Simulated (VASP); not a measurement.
Input of a VASP 6.6.1 run:

File INCAR:

```
SYSTEM = AcAs
PREC = Accurate ; ENCUT = 500
EDIFF = 1E-6 ; ISMEAR = 0
SIGMA = 0.05 ; LREAL = .FALSE.
LASPH = .TRUE. ; NELM = 200
ALGO = Normal ; ISIF = 2
LWAVE = .FALSE. ; LCHARG = .FALSE.
GGA = PE ; NBANDS = 15
GGA_COMPAT = .FALSE. ; LMAXMIX = 6
```

File KPOINTS:

```
Automatic mesh
0
G
  8 8 8
  0 0 0
```

The input POSCAR:

```
AcAs
1.0
    0.0000000000      3.5026793485      3.5026793485
    3.5026793485      0.0000000000      3.5026793485
    3.5026793485      3.5026793485      0.0000000000
Ac As
1 1
Direct
    0.0000000000      0.0000000000      0.0000000000
    0.2500000000      0.2500000000      0.2500000000
```

Potentials or basis: VASP PAW PBE potentials, release 64 (Ac, As).

Command:

```console
$ cat potpaw_PBE.64/Ac/POTCAR potpaw_PBE.64/As/POTCAR > POTCAR
$ mpirun -np 1 vasp_std > vasp.out
```

Q: Predict the band gap on the k mesh.

A: 1.11 eV (least direct gap 1.46 eV).

Q: What does it give for the pressure?

A: 0.8 GPa.

Caveat: spin-orbit coupling is left out, which moves the levels of the heavy elements. A k mesh can miss the band edges.

The PBE single point behind this (2 atoms in its input) took 77 s of wall time on one MPI rank of Intel Xeon 8259CL. The host was shared, so the time is rough.
